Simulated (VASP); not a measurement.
# InGaTe3 (P6/mmm) in VASP: single point with PBE

Aim: the single point of InGaTe3 with PBE.

Everything below comes from runs of VASP 6.6.1. Logs are shortened: lines on timing, memory, paths and dates and some standing lists are left out, and cuts for length are marked.

## 1. The cell of the first run

Symmetry: P6/mmm, No. 191, hexagonal system. Conventional cell: a = 6.333 Å, b = 6.333 Å, c = 5.530 Å, α = 90.00°, β = 90.00°, γ = 120.00°. In (site symmetry 6/mmm) has 2 Ga at 2.76 Å within 3.6 Å. Ga (site symmetry 6/mmm) has 2 In at 2.76 Å and 6 Te at 3.17 Å within 3.6 Å. Within 4.3 Å of Te (site symmetry mmm) lie 4 Te at 3.17 Å and 2 Ga at 3.17 Å and 4 In at 4.20 Å.

## 2. Single point, PBE

INCAR

```
SYSTEM = InGaTe3
PREC = Accurate
ENCUT = 500
EDIFF = 1E-6
ISMEAR = 0
SIGMA = 0.1
LREAL = .False.
LASPH = .True.
NELM = 120
ALGO = Normal
ISIF = 2
LWAVE = .False.
LCHARG = .False.
GGA = PE
NBANDS = 30
GGA_COMPAT = .False.
```

KPOINTS

```
regular mesh
0
Gamma
  6 6 8
  0 0 0
```

POSCAR

```
InGaTe3
1.0
    6.3326741744      0.0000000000      0.0000000000
   -3.1663370872      5.4842567089      0.0000000000
    0.0000000000      0.0000000000      5.5295433995
In Ga Te
1 1 3
Direct
    0.0000000000      0.0000000000      0.0000000000
    0.0000000000      0.0000000000      0.5000000000
    0.5000000000      0.0000000000      0.5000000000
    0.0000000000      0.5000000000      0.5000000000
    0.5000000000      0.5000000000      0.5000000000
```

Potentials or basis: VASP PAW PBE potentials, release 64 (In_d, Ga_d, Te).

On the command line:

```console
cat potpaw_PBE.64/In_d/POTCAR potpaw_PBE.64/Ga_d/POTCAR potpaw_PBE.64/Te/POTCAR > POTCAR
mpirun -np 1 vasp_std > vasp.out
```

OUTCAR:

```text
SYSTEM = InGaTe3
   PREC = Accurate
   ENCUT = 500
   EDIFF = 1E-6
   ISMEAR = 0
   LREAL = .False.
   LASPH = .True.
   NELM = 120
   ISIF = 2
   GGA = PE

 ion  position               nearest neighbor table
   1  0.000  0.000  0.000-   2 2.76   2 2.76
   2  0.000  0.000  0.500-   1 2.76   1 2.76   5 3.17   4 3.17   4 3.17   5 3.17   3 3.17   3 3.17

   3  0.500  0.000  0.500-   4 3.17   5 3.17   5 3.17   4 3.17   2 3.17   2 3.17
   4  0.000  0.500  0.500-   2 3.17   3 3.17   2 3.17   3 3.17   5 3.17   5 3.17
   5  0.500  0.500  0.500-   2 3.17   3 3.17   3 3.17   2 3.17   4 3.17   4 3.17

  LATTYP: Found a hexagonal cell.
 ALAT       =     6.3326741744
 C/A-ratio  =     0.8731766782

  Lattice vectors:

 A1 = (   6.3326741744,   0.0000000000,   0.0000000000)
 A2 = (  -3.1663370872,   5.4842567089,   0.0000000000)
 A3 = (   0.0000000000,   0.0000000000,   5.5295433995)

Analysis of symmetry for initial positions (statically):
=====================================================================
 Subroutine PRICEL returns:
 Original cell was already a primitive cell.

 Routine SETGRP: Setting up the symmetry group for a
 hexagonal supercell.

 Subroutine GETGRP returns: Found 24 space group operations
 (whereof 24 operations were pure point group operations)
 out of a pool of 24 trial point group operations.

The static configuration has the point symmetry D_6h.

Analysis of symmetry for dynamics (positions and initial velocities):
=====================================================================
 Subroutine PRICEL returns:
 Original cell was already a primitive cell.

 Routine SETGRP: Setting up the symmetry group for a
 hexagonal supercell.

 Subroutine GETGRP returns: Found 24 space group operations
 (whereof 24 operations were pure point group operations)
 out of a pool of 24 trial point group operations.

The dynamic configuration has the point symmetry D_6h.

 Subroutine INISYM returns: Found 24 space group operations
 (whereof 24 operations are pure point group operations),
 and found     1 'primitive' translations

----------------------------------------------------------------------------------------

                                     Primitive cell

  volume of cell :     192.0411

  direct lattice vectors                    reciprocal lattice vectors
     6.332674174  0.000000000  0.000000000     0.157911172  0.091170058  0.000000000
    -3.166337087  5.484256709  0.000000000     0.000000000  0.182340115  0.000000000
     0.000000000  0.000000000  5.529543399     0.000000000  0.000000000  0.180846759

  length of vectors
     6.332674174  6.332674174  5.529543399     0.182340115  0.182340115  0.180846759

  position of ions in fractional coordinates (direct lattice)
     0.000000000  0.000000000  0.000000000
     0.000000000  0.000000000  0.500000000
     0.500000000  0.000000000  0.500000000
     0.000000000  0.500000000  0.500000000
     0.500000000  0.500000000  0.500000000

  ion indices of the primitive-cell ions
   primitive index   ion index
                 1           1
                 2           2
                 3           3
                 4           4
                 5           5

----------------------------------------------------------------------------------------

 KPOINTS: regular mesh

Automatic generation of k-mesh.
 Grid dimensions read from file:
 generate k-points for:    6    6    8

 Generating k-lattice:

  Cartesian coordinates                     Fractional coordinates (reciprocal lattice)
     0.026318529  0.015195010  0.000000000     0.166666667  0.000000000  0.000000000
     0.000000000  0.030390019  0.000000000     0.000000000  0.166666667  0.000000000
     0.000000000  0.000000000  0.022605845     0.000000000  0.000000000  0.125000000

  Length of vectors
     0.030390019  0.030390019  0.022605845

  Shift w.r.t. Gamma in fractional coordinates (k-lattice)
     0.000000000  0.000000000  0.000000000

 Subroutine IBZKPT returns following result:
 ===========================================

 Found     35 irreducible k-points:

 Following reciprocal coordinates:
            Coordinates               Weight
  0.000000  0.000000  0.000000      1.000000
  0.166667 -0.000000  0.000000      6.000000
  0.333333 -0.000000  0.000000      6.000000
  0.500000 -0.000000  0.000000      3.000000
  0.166667  0.166667  0.000000      6.000000
  0.333333  0.166667  0.000000     12.000000
[... 16 lines left out ...]
  0.166667 -0.000000  0.375000     12.000000
  0.333333 -0.000000  0.375000     12.000000
 [... further k-points ...]
   k-points           NKPTS =     35   k-points in BZ     NKDIM =     35   number of bands    NBANDS=     30
   number of dos      NEDOS =    301   number of ions     NIONS =      5
   total plane-waves  NPLWV =  92160
   dimension x,y,z NGX =    48 NGY =   48 NGZ =   40
   dimension x,y,z NGXF=    96 NGYF=   96 NGZF=   80
   ions per type =               1   1   3
   NGX,Y,Z   is equivalent  to a cutoff of  12.60, 12.60, 12.03 a.u.
   NGXF,Y,Z  is equivalent  to a cutoff of  25.20, 25.20, 24.05 a.u.
 SYSTEM =  InGaTe3
   PREC   = accura    normal or accurate (medium, high low for compatibility)
   ISTART =      0    job   : 0-new  1-cont  2-samecut
   ICHARG =      2    charge: 1-file 2-atom 10-const
   ISPIN  =      1    spin polarized calculation?
   LNONCOLLINEAR =      F non collinear calculations
   LSORBIT =      F    spin-orbit coupling
   LASPH  =      T    aspherical Exc in radial PAW
   ENCUT  =  500.0 eV  36.75 Ry    6.06 a.u.  11.55 11.55 10.08*2*pi/ulx,y,z
   NELM   =    120;   NELMIN=  2; NELMDL= -5     # of ELM steps
   EDIFF  = 0.1E-05   stopping-criterion for ELM
   LREAL  =      F    real-space projection
   EDIFFG = 0.1E-04   stopping-criterion for IOM
   NSW    =      0    number of steps for IOM
   IBRION =     -1    ionic relax: 0-MD 1-quasi-New 2-CG
   NFREE  =      0    steps in history (QN), initial steepest desc. (CG)
   ISIF   =      2    stress and relaxation
   ISYM   =      2    0-nonsym 1-usesym 2-fastsym
   POTIM  = 0.5000    time-step for ionic-motion
   TEBEG  =    0.0;   TEEND  =   0.0 temperature during run
   PSTRESS=    0.0 pullay stress
   NELECT =      44.0000    total number of electrons
   NUPDOWN=      -1.0000    fix difference up-down
   EMIN   =  10.00;   EMAX   =-10.00  energy-range for DOS
   EFERMI =   0.00;   METHOD = LEGACY
   ISMEAR =     0;   SIGMA  =   0.10  broadening in eV -4-tet -1-fermi 0-gaus
   EFERMI_NEDOS =   21; number of points for ismear=-14 and -15
   IALGO  =     38    algorithm
   IMIX   =      4    mixing-type and parameters
     AMIX     =   0.40;   BMIX     =  1.00
     AMIX_MAG =   1.60;   BMIX_MAG =  1.00
  volume/ion in A,a.u.               =      38.41       259.19
  Fermi-wavevector in a.u.,A,eV,Ry     =   1.001754  1.893040 13.653591  1.003511
  Thomas-Fermi vector in A             =   2.134196
   LORBIT       =      0    0 simple, 1 ext, 2 COOP (PROOUT), +10 PAW based schemes
   GGA     = PE    functional components
   LHFCALC =     F    Hartree Fock is set to
   AEXX    =    0.0000 exact exchange contribution
   IVDW    =     0    specifies the selected vdW correction
   LEPSILON=     F    determine dielectric tensor
   LRPA    =     F    only Hartree local field effects (RPA)
 non-spin polarized calculation
 Gauss-broadening in eV      SIGMA  =   0.10
  energy-cutoff  :      500.00
  volume of cell :      192.04
 maximum number of plane-waves:      4917
 NGX is ok and might be reduce to    48

 number of electron      43.9999994 magnetization

 Free energy of the ion-electron system (eV)
  ---------------------------------------------------
  ext. energy  EPLUGINS =         0.00000000
  ---------------------------------------------------
  free energy    TOTEN  =       -13.85193682 eV

  energy without entropy =      -13.84523821  energy(sigma->0) =      -13.84858751

 E-fermi :   3.4808     XC(G=0):  -8.0856

 val. band max:        3.4802067934   @ k =   0.3333  -0.0000   0.0000
 cond. band min:       3.5013675084   @ k =   0.3333  -0.0000   0.1250
 fundamental gap:      0.0211607149
 Fermi energy:         3.4807686127

 k-point     1 :       0.0000    0.0000    0.0000
  band No.  band energies     occupation
      1     -11.7513      2.00000
      2     -11.5073      2.00000
      3     -11.5073      2.00000
      4     -11.4291      2.00000
      5     -11.4291      2.00000
      6     -11.3874      2.00000
[... 22 lines left out ...]
     29       8.5324      0.00000
     30       8.5324      0.00000

 k-point     2 :       0.1667   -0.0000    0.0000
  band No.  band energies     occupation
      1     -11.7511      2.00000
      2     -11.5074      2.00000
      3     -11.5073      2.00000
      4     -11.4291      2.00000
      5     -11.4282      2.00000
      6     -11.3875      2.00000
[... 22 lines left out ...]
     29       8.7761      0.00000
     30       8.9132      0.00000

 k-point     3 :       0.3333   -0.0000    0.0000
  band No.  band energies     occupation
      1     -11.7509      2.00000
      2     -11.5077      2.00000
      3     -11.5074      2.00000
      4     -11.4291      2.00000
      5     -11.4266      2.00000
      6     -11.3875      2.00000
[... 22 lines left out ...]
     29       8.4925      0.00000
     30       9.1480      0.00000

 k-point     4 :       0.5000   -0.0000    0.0000
  band No.  band energies     occupation
      1     -11.7508      2.00000
      2     -11.5078      2.00000
      3     -11.5074      2.00000
      4     -11.4292      2.00000
      5     -11.4258      2.00000
      6     -11.3875      2.00000
[... 616 lines left out ...]
     29       9.6129      0.00000
     30       9.8098      0.00000

 k-point    23 :       0.1667   -0.0000    0.3750
  band No.  band energies     occupation
      1     -11.5433      2.00000
      2     -11.4243      2.00000
      3     -11.4242      2.00000
      4     -11.4162      2.00000
      5     -11.4155      2.00000
      6     -11.4002      2.00000
[... 22 lines left out ...]
     29       8.6724      0.00000
     30       9.4730      0.00000

 k-point    24 :       0.3333   -0.0000    0.3750
  band No.  band energies     occupation
      1     -11.5425      2.00000
      2     -11.4247      2.00000
      3     -11.4243      2.00000
      4     -11.4162      2.00000
      5     -11.4142      2.00000
      6     -11.4002      2.00000
[... 22 lines left out ...]
     29       8.7572      0.00000
     30       8.9033      0.00000

 [... further k-points ...]

------------------------ aborting loop because EDIFF is reached ----------------------------------------

  FORCE on cell =-STRESS in cart. coord.  units (eV):
  Direction    XX          YY          ZZ          XY          YZ          ZX
  --------------------------------------------------------------------------------------
  -------------------------------------------------------------------------------------
  Total       -0.0327784     -0.0327784      0.0032198      0.0000000     -0.0000000      0.0000000
  in kB       -0.2734661     -0.2734661      0.0268621      0.0000000     -0.0000000      0.0000000
  external PRESSURE =      -0.1733567 kB  Pullay stress =       0.0000000 kB

 VOLUME and BASIS-vectors are now :
 -----------------------------------------------------------------------------
  energy-cutoff  :      500.00
  volume of cell :      192.04
      direct lattice vectors                 reciprocal lattice vectors
     6.332674174  0.000000000  0.000000000     0.157911172  0.091170058  0.000000000
    -3.166337087  5.484256709  0.000000000     0.000000000  0.182340115  0.000000000
     0.000000000  0.000000000  5.529543399     0.000000000  0.000000000  0.180846759

 POSITION                                       TOTAL-FORCE (eV/Angst)
 -----------------------------------------------------------------------------------
      0.00000      0.00000      0.00000         0.000000      0.000000      0.000000
      0.00000      0.00000      2.76477        -0.000000      0.000000      0.000000
      3.16634      0.00000      2.76477         0.000000      0.000000      0.000000
     -1.58317      2.74213      2.76477         0.000000      0.000000      0.000000
      1.58317      2.74213      2.76477         0.000000      0.000000      0.000000
 -----------------------------------------------------------------------------------
    total drift:                                0.000000      0.000000     -0.000000

  FREE ENERGIE OF THE ION-ELECTRON SYSTEM (eV)
  ---------------------------------------------------
  free  energy   TOTEN  =       -13.8519368171 eV

  energy  without entropy=      -13.8452382104  energy(sigma->0) =      -13.84858751
```

Run time: 2.8 min. Hardware: 1 thread of Intel Xeon (Emerald Rapids), shared host; peak memory 0.42 GiB.

What came out:

* Free energy: -13.8519 eV
* Pressure: 0.0 GPa
* Band gap on the k mesh: zero (bands 22 and 23 overlap by 1.73 eV)

Caveat: spin-orbit coupling is left out, which moves the levels of the heavy elements.

The gap in the log of VASP goes by the Fermi energy; the results here count the filled bands.